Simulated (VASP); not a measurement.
Input of a VASP 6.6.1 run:

INCAR

```
SYSTEM = FePt
ALGO     = Normal         ! electronic algorithm
EDIFF    = 1E-6           ! SCF threshold, eV
ENCUT    = 520            ! plane-wave cutoff, eV
GGA      = PE             ! functional
ISIF     = 2              ! what is computed and relaxed
ISMEAR   = -1             ! smearing method
ISPIN    = 2              ! spin polarisation
LASPH    = .TRUE.         ! aspherical terms in the spheres
LCHARG   = .FALSE.        ! write CHGCAR
LMAXMIX  = 4              ! l up to which the mixer works
LORBIT   = 11             ! projections on sites
LREAL    = .FALSE.        ! projectors in reciprocal space
LWAVE    = .FALSE.        ! write WAVECAR
MAGMOM   = 3 0            ! initial moments
NBANDS   = 20             ! bands
NELM     = 150            ! most SCF steps
PREC     = Accurate       ! precision mode
SIGMA    = 0.05           ! smearing width, eV
```

File KPOINTS:

```
k-points
0
G
  12 12 9
  0 0 0
```

Contents of POSCAR:

```
FePt
1.0
    2.7235000000      0.0000000000      0.0000000000
    0.0000000000      2.7235000000      0.0000000000
    0.0000000000      0.0000000000      3.7200000000
Fe Pt
1 1
Direct
    0.0000000000      0.0000000000      0.0000000000
    0.5000000000      0.5000000000      0.5000000000
```

Potentials or basis: VASP PAW PBE potentials, release 64 (Fe, Pt).

Launch:

```sh
$ cat potpaw_PBE.64/Fe/POTCAR potpaw_PBE.64/Pt/POTCAR > POTCAR
$ mpirun -np 1 vasp_std > vasp.out
```

Question: Estimate the pressure.

Answer: 3.1 GPa.

Question: What does it give for the net moment?

Answer: 3.28 μB per cell.

Question: Predict the site moments.

Answer: Fe +2.93; Pt +0.33 μB.

Stress tensor (GPa, compression positive):
```
2.75 0.00 0.00
0.00 2.75 0.00
0.00 0.00 3.89
```

Caveat: the cell stands under pressure.

Timing: the PBE single point behind this (2 atoms in its input) needed 1.8 min on one MPI rank of Intel Xeon Platinum 8259CL (Skylake/Cascade Lake). The host was shared, so the time is rough.
